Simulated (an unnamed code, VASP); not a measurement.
**CdSi2: VASP beside the unnamed code**

```
Cd Si
1.0
     5.61522    0.00000    0.00000
     0.00000    5.61522    0.00000
     0.00000    0.00000    3.61677
Cd Si
2 4
Direct
  0.00000 0.00000 0.00000
  0.50000 0.50000 0.50000
  0.30600 0.30600 0.00000
  0.19400 0.80600 0.50000
  0.69400 0.69400 0.00000
  0.80600 0.19400 0.50000
```

Alike in both runs: task relaxation of cell and atoms; functional PBE; k mesh 4 × 4 × 6; occupations gaussian, width 0.1 eV; no spin polarisation.

```csv
,VASP,unnamed code
version,VASP 6.6.1,unnamed code
potentials or method,"VASP PAW PBE potentials, release 64 (Cd, Si), cutoff 600 eV","scalar-relativistic, plane waves, PAW"
valence electrons in the cell,40,56
```

The unnamed code gave:

* gap on the k mesh at the Fermi level, each at its own relaxed structure (eV): none
* relaxed volume (Å³/atom): 24.28
* relaxed length of the cell vector where the two differ most in proportion (Å): 5.271

Problem. Estimate VASP's values.

Solution. gap on the k mesh at the Fermi level, each at its own relaxed structure (eV): none; relaxed volume (Å³/atom): 24.40; relaxed length of the cell vector where the two differ most in proportion (Å): 5.290.

A gap of «none» marks a metal or a gap that the smearing closes. VASP's potentials hold 40 valence electrons a cell and the unnamed code's 56, so a difference there can come from the potentials and not from the codes.

Noted on VASP's run: the volume moved by over 15 %.

How long it took:

- unnamed code: 52 s of wall time on 1 thread of an Intel Xeon 6975P-C (Granite Rapids), started by `dft run input.yaml --threads 1 --pin off --max-ram 2560MiB --backend cpu --events-out ev --progress --plain --runs-dir out`.

Each run was timed once on a host shared with other jobs, which can slow it. The unnamed code's time covers its whole relaxation, of 16 steps. The unnamed code was a development build. These times show the scale of the cost.
